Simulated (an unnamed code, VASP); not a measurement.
## WSe2 in VASP and in the unnamed code

The input INCAR:

```
ALGO     = Normal         # electronic algorithm
DIPOL    = 0.5 0.5 0.407
EDIFF    = 1E-6           # SCF threshold, eV
ENCUT    = 520            # plane-wave cutoff, eV
GGA      = PE             # functional
IDIPOL   = 3            
ISIF     = 2              # what is computed and relaxed
ISMEAR   = 0              # smearing method
IVDW     = 12             # dispersion correction
LASPH    = T              # aspherical terms in the spheres
LCHARG   = F              # write CHGCAR
LDIPOL   = T            
LREAL    = F              # projectors in reciprocal space
LWAVE    = F              # write WAVECAR
NBANDS   = 35             # bands
NELM     = 100            # most SCF steps
PREC     = Accurate       # precision mode
SIGMA    = 0.05           # smearing width, eV
```

The input KPOINTS:

```
k-points
0
Gamma
  9 9 1
```

The input POSCAR:

```
WSe2
1.0
    3.2854929709      0.0000000000      0.0000000000
   -1.6427464855      2.8453203767      0.0000000000
    0.0000000000      0.0000000000     24.2386466774
Se W
4 2
Direct
    0.3333333333      0.6666666667      0.1856539294
    0.3333333333      0.6666666667      0.3246601777
    0.5555555556      0.4444444444      0.4900984571
    0.5555555556      0.4444444444      0.6291047054
    0.6666666667      0.3333333333      0.2551570536
    0.2222222222      0.7777777778      0.5596015813
```

Input for the unnamed code:

```yaml
crystal:
  lattice:
    - [3.2854929709, 0.0, 0.0]
    - [-1.6427464855, 2.8453203767, 0.0]
    - [0.0, 0.0, 24.2386466774]
  atoms:
    - { symbol: Se, position: [0.3333333333, 0.6666666667, 0.1856539294] }
    - { symbol: W, position: [0.6666666667, 0.3333333333, 0.2551570536] }
    - { symbol: Se, position: [0.3333333333, 0.6666666667, 0.3246601777] }
    - { symbol: Se, position: [0.5555555556, 0.4444444444, 0.4900984571] }
    - { symbol: W, position: [0.2222222222, 0.7777777778, 0.5596015813] }
    - { symbol: Se, position: [0.5555555556, 0.4444444444, 0.6291047054] }
basis:
  ecutwfc: 420
kpoints:
  mp_grid: { grid: [9, 9, 1] }
hamiltonian:
  xc: pbe
  pseudopotentials: { kind: paw, paw: { folder: soft_1 } }
  dispersion: d3bj
scf:
  occupations: { method: gaussian, width: 0.05 }
output:
  forces: true
  eigenvalues: true
efield:
  axis: 3
  dipole_correction: true
  ramp_width: 0.04
```

Alike in both runs: task single point; functional PBE; dispersion D3(BJ); k mesh 9 × 9 × 1; occupations gaussian, width 0.05 eV; no spin polarisation.

|  | VASP | unnamed code |
| --- | --- | --- |
| version | VASP 6.6.1 | unnamed code |
| potentials or method | VASP PAW PBE potentials, release 64 (Se, W_sv) | scalar-relativistic, plane waves, PAW |
| plane-wave cutoff (eV) | 520 | 420 |
| valence electrons in the cell | 52 | 92 |

The unnamed code gave:

```
gap on the k mesh at the Fermi level (eV) : 1.59
least direct gap on the mesh (eV)         : 1.66
rms of the force components (eV/Å)        : 0.031
```

Question: Which values does VASP return?

Answer: gap on the k mesh at the Fermi level (eV): 1.59; least direct gap on the mesh (eV): 1.66; rms of the force components (eV/Å): 0.048.

VASP's potentials hold 52 valence electrons a cell and the unnamed code's 92, so a difference there can come from the potentials and not from the codes.

Neither program's run includes spin-orbit coupling.

How long it took:

- unnamed code: 36 s of wall time on 2 threads of an Arm Neoverse N1, started by `dft run input.yaml --threads 2 --pin off --max-ram 6144MiB --backend cpu --events-out ev --progress --plain --runs-dir out`.

Each run was timed once on a host shared with other jobs, which can slow it. A time includes anything else that the run computed. The unnamed code was a development build. These times show the scale of the cost.
